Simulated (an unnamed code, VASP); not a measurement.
# One calculation of Nb2Te6Mo, two programs

```xyz
9
Lattice="6.2630 0.0000 0.0000 -3.1315 5.4239 0.0000 0.0000 0.0000 7.7773" Properties=species:S:1:pos:R:3 pbc="T T T"
Nb    0.0000    3.6160    0.0000
Nb    3.1315    1.8080    0.0000
Te    4.2014    0.0000    5.9218
Te    1.0308    1.7854    5.9218
Te   -2.1007    3.6385    5.9218
Te    2.0616    0.0000    1.8555
Te   -1.0308    1.7854    1.8555
Te    2.1007    3.6385    1.8555
Mo    0.0000    0.0000    0.0000
```

Alike in both runs: functional PBE; k mesh 6 × 6 × 6; occupations fermi-dirac, width 0.15 eV; no spin polarisation.

The unnamed code relaxed the structure, and its values are those at the end. VASP's run is a single point on that final structure, the one shown.

```csv
,VASP,unnamed code
version,VASP 6.6.1,unnamed code
potentials or method,"VASP PAW PBE potentials, release 64 (Nb_sv, Te, Mo_sv)","scalar-relativistic, plane waves, PAW"
plane-wave cutoff (eV),500,420
valence electrons in the cell,76,136
```

VASP gave:

| Item | Value |
| --- | --- |
| gap on the k mesh at the Fermi level (eV) | none |
| pressure (GPa) | -0.1 |

**Question.** Estimate the unnamed code's values.

**Answer.** gap on the k mesh at the Fermi level (eV): none; pressure (GPa): 0.0.

A gap of «none» marks a metal or a gap that the smearing closes. VASP's potentials hold 76 valence electrons a cell and the unnamed code's 136, so a difference there can come from the potentials and not from the codes.

Spin-orbit coupling is off throughout.

Time and hardware:

|  | unnamed code | VASP |
| --- | --- | --- |
| wall time | 83 s | not given |
| run on | 4 threads | 1 core |
| processor | Arm Neoverse V1 | virtual AMD Turin |
| launch command | `dft run input.yaml --threads 4 --pin off --max-ram 8192MiB --backend cpu --events-out ev --progress --plain --runs-dir out` | `mpirun -np 1 vasp_std > vasp.out` |

Each run was timed once on a shared host, so it is rough. The unnamed code's time covers its whole relaxation, of 6 steps. The unnamed code was a development build.
